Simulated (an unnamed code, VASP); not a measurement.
# Al in VASP and in the unnamed code

```xyz
1
Lattice="0.0000 1.9918 1.9918 1.9918 0.0000 1.9918 1.9918 1.9918 0.0000" Properties=species:S:1:pos:R:3 pbc="T T T"
Al    0.0000    0.0000    0.0000
```

Alike in both runs: functional LDA; k mesh 18 × 18 × 18; occupations gaussian, width 0.1 eV; no spin polarisation.

The unnamed code relaxed the structure, and its values are those at the end. VASP's run is a single point on that final structure, the one shown.

|  | VASP | unnamed code |
| --- | --- | --- |
| version | VASP 6.6.1 | unnamed code |
| potentials or method | VASP PAW LDA potentials, release 64 (Al), cutoff 500 eV | scalar-relativistic, plane waves, PAW |
| valence electrons in the cell | 3 | 3 |

VASP gave:

| Quantity | Value |
| --- | --- |
| gap on the k mesh at the Fermi level (eV) | none |
| pressure (GPa) | 0.1 |

Which values does the unnamed code return?

gap on the k mesh at the Fermi level (eV): none; pressure (GPa): 0.0.

LDA's correlation is that of Perdew and Zunger in VASP and of Perdew and Wang (1992) in the unnamed code. A gap of «none» marks a metal or a gap that the smearing closes.

Cost of the runs:

|  | VASP | unnamed code |
| --- | --- | --- |
| wall time | not given | 2.8 s |
| run on | 1 core | 2 threads |
| processor | Intel Xeon 6975P-C (Granite Rapids) | AMD EPYC 7R13 (Zen 3) |
| launch command | `mpirun -np 1 vasp_std > vasp.out` | `dft run input.yaml --threads 2 --pin off --max-ram 32768MiB --backend cpu --events-out ev --progress --plain --runs-dir out` |

Each time is that of a single run on a host shared with other jobs, which can slow it. The unnamed code's time covers its whole relaxation, of 4 steps. The unnamed code was a development build. These times show the scale of the cost.
